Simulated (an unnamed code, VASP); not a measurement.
One calculation of Si, two programs

File INCAR:

```
SYSTEM = Si
  ALGO = Normal
  EDIFF = 1E-8
  ENCUT = 520
  GGA = PE
  ISIF = 2
  ISMEAR = -1
  LASPH = .TRUE.
  LCHARG = .FALSE.
  LEFG = .TRUE.
  LREAL = .FALSE.
  LWAVE = .FALSE.
  NBANDS = 11
  NELM = 60
  PREC = Accurate
  SIGMA = 0.05
```

File KPOINTS:

```
k-points
0
G
  16 16 16
  0 0 0
```

Contents of POSCAR:

```
Si
1.0
   -2.2145650000      2.3587400000      1.2761750000
    2.2400650000     -2.3332400000      1.2738250000
    2.2619350000      2.3782600000     -1.2288050000
Si
2
Direct
    0.8070000000      0.5570000000      0.2500000000
    0.1930000000      0.4430000000      0.7500000000
```

Input for the unnamed code:

```yaml
crystal:
  lattice:
    - [-2.214565, 2.35874, 1.276175]
    - [2.240065, -2.33324, 1.273825]
    - [2.261935, 2.37826, -1.228805]
  atoms:
    - { symbol: Si, position: [0.807, 0.557, 0.25] }
    - { symbol: Si, position: [0.193, 0.443, 0.75] }
kpoints:
  mp_grid: { grid: [16, 16, 16] }
scf:
  occupations: { method: fermi_dirac, width: 0.05 }
hamiltonian:
  xc: pbe
  pseudopotentials: { kind: paw }
output:
  forces: true
  stress: true
  eigenvalues: true
  efg: { contact_densities: true }
```

Change from the starting cell: equal xy, yz and zx shear strains of +2 %, PAW files.

Alike in both runs: task electric field gradients; functional PBE; k mesh 16 × 16 × 16; occupations fermi-dirac, width 0.05 eV; no spin polarisation.

|  | VASP | unnamed code |
| --- | --- | --- |
| version | VASP 6.6.1 | unnamed code |
| potentials or method | VASP PAW PBE potentials, release 64 (Si) | PAW with the unnamed code's default frozen-core files, scalar-relativistic |
| plane-wave cutoff (eV) | 520 | 420 |
| valence electrons in the cell | 8 | 8 |

```csv
,VASP,unnamed code,unnamed code less VASP
pressure (GPa),15.7,15.8,+0.10
"traceless stress, the component that is largest in VASP (GPa)",2.08,2.09,+0.011
rms of the force components (eV/Å),0.039,0.039,+0.0002
size of Vzz on the site where it differs most (V/Å²),26.5,26.3,-0.23
```

Atom by atom the forces differ by 0.002 eV/Å (rms over components).

How long it took:

|  | unnamed code | VASP |
| --- | --- | --- |
| wall time | 15 s | not given |
| run on | 1 thread | 1 core |
| processor | Intel Xeon 6975P-C (Granite Rapids) | Intel Xeon Platinum 8259CL (Skylake/Cascade Lake) |
| launch command | `dft run input.yaml --threads 1 --pin off --max-ram 3072MiB --backend cpu --events-out ev --progress --plain --runs-dir out` | `mpirun -np 1 vasp_std > vasp.out` |

Each run was timed once on a shared host, so it is rough. A run may also have computed things that aren't shown. The unnamed code was a development build.
